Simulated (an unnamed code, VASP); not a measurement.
# One calculation of SnTe, two programs

```
CELL_PARAMETERS angstrom
0.00000 3.17956 3.17956
3.17956 0.00000 3.17956
3.17956 3.17956 0.00000
ATOMIC_POSITIONS crystal
Sn 0.01435 0.98565 0.98565
Te 0.48665 0.51335 0.51335
```

Change from the starting cell: mode 1 frozen in at -0.092 Å, equal normal strain along x, y and z -0.0083.

Alike in both runs: task single point; functional PBE; k mesh 10 × 10 × 10; occupations gaussian, width 0.03 eV; no spin polarisation.

```csv
,VASP,unnamed code
version,VASP 6.6.1,unnamed code
potentials or method,"VASP PAW PBE potentials, release 64 (Sn_d, Te)","scalar-relativistic, plane waves, PAW"
plane-wave cutoff (eV),520,420
valence electrons in the cell,20,30
```

|  | VASP | unnamed code | unnamed code less VASP |
| --- | --- | --- | --- |
| gap on the k mesh at the Fermi level (eV) | 0.46 | 0.45 | -0.007 |
| least direct gap on the mesh (eV) | 0.46 | 0.45 | -0.007 |
| pressure (GPa) | 1.4 | 1.4 | +0.02 |
| traceless stress, the component that is largest in VASP (GPa) | 0.60 | 0.59 | -0.010 |
| rms of the force components (eV/Å) | 0.062 | 0.058 | -0.0032 |

Atom by atom the forces differ by 0.003 eV/Å (rms over components). VASP's potentials hold 20 valence electrons a cell and the unnamed code's 30, so a difference there can come from the potentials and not from the codes.

Spin-orbit coupling is off throughout.

Cost of the runs:

|  | VASP | unnamed code |
| --- | --- | --- |
| wall time | not given | 14 s |
| run on | 1 core | 1 thread |
| processor | AMD EPYC 9R45 (Zen 5) | Arm Neoverse V1 |
| launch command | `mpirun -np 1 vasp_std > vasp.out` | `dft run input.yaml --threads 1 --pin off --max-ram 2048MiB --backend cpu --events-out ev --progress --plain --runs-dir out` |

Each time is that of a single run on a host shared with other jobs, which can slow it. A run may also have computed things that aren't shown. The unnamed code was a development build. These times show the scale of the cost.
